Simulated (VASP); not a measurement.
Nb, 1 atom in the cell. Symmetry: Im-3m, No. 229, cubic system. Conventional cell: a = 3.328 Å, b = 3.328 Å, c = 3.328 Å, α = 90.00°, β = 90.00°, γ = 90.00°. Within 3.8 Å of Nb (site symmetry m-3m) lie 14 Nb at 2.88 to 3.33 Å. 

* Program: VASP 6.6.1
* Task: relaxation of cell and atoms
* Functional: PBE
* Potentials or basis: VASP PAW PBE potentials, release 64 (Nb_sv)
* Cutoff: 500 eV
* k mesh: 16 × 16 × 16
* Occupations: methfessel-paxton, width 0.1 eV
* Spin: no spin polarisation
* Dipole correction: no
* Further INCAR settings: ALGO = Normal; EDIFF = 1e-07; IBRION = 2; EDIFFG = -0.01; NSW = 60; ISIF = 3

Potentials or basis: VASP PAW PBE potentials, release 64 (Nb_sv).

Command:

```sh
$ cat potpaw_PBE.64/Nb_sv/POTCAR > POTCAR
$ mpirun -np 1 vasp_std > vasp.out
```

Hardware: 1 thread of Intel Xeon 8481C (shared host).

Estimate the wall time of this run.

Run time: 60 s on 1 thread of Intel Xeon 8481C, with other jobs on the host, peak memory 0.16 GiB. Counts: scf iterations 35, k points 145, ion steps 3.
